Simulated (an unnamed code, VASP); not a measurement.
## Two plane-wave programs on La3Ir5

```
La Ir
1.0
    -3.45187    3.45187    3.45187
     3.45187   -3.45187    3.45187
     3.45187    3.45187   -3.45187
La Ir
3 5
Direct
  0.00000 0.50000 0.50000
  0.50000 0.50000 0.00000
  0.50000 0.00000 0.50000
  0.00000 0.00000 0.00000
  0.00000 0.00000 0.50000
  0.00000 0.50000 0.00000
  0.50000 0.00000 0.00000
  0.50000 0.50000 0.50000
```

Change from the starting cell: species swapped into the Fe5Co3 type (Im-3m, No. 229).

Alike in both runs: functional PBE; k mesh 4 × 4 × 4; occupations gaussian, width 0.1 eV; no spin polarisation.

The unnamed code relaxed the structure, and its values are those at the end. VASP's run is a single point on that final structure, the one shown.

```csv
,VASP,unnamed code
version,VASP 6.6.1,unnamed code
potentials or method,"VASP PAW PBE potentials, release 64 (La, Ir)","scalar-relativistic, plane waves, PAW"
plane-wave cutoff (eV),520,420
valence electrons in the cell,78,118
```

|  | VASP | unnamed code | unnamed code less VASP |
| --- | --- | --- | --- |
| gap on the k mesh at the Fermi level (eV) | none | none | - |
| pressure (GPa) | 0.0 | 0.0 | -0.01 |

A gap of «none» marks a metal or a gap that the smearing closes. VASP's potentials hold 78 valence electrons a cell and the unnamed code's 118, so a difference there can come from the potentials and not from the codes.

Neither program's run includes spin-orbit coupling.

Cost of the runs:

- unnamed code: 61 s of wall time on 1 thread of an Intel Xeon Platinum 8259CL (Skylake/Cascade Lake), started by `dft run input.yaml --threads 1 --pin off --max-ram 2560MiB --backend cpu --events-out ev --progress --plain --runs-dir out`.

Each time is that of a single run on a shared host, so it is rough. The unnamed code's time covers its whole relaxation, of 5 steps. The unnamed code was a development build. These times show the scale of the cost.
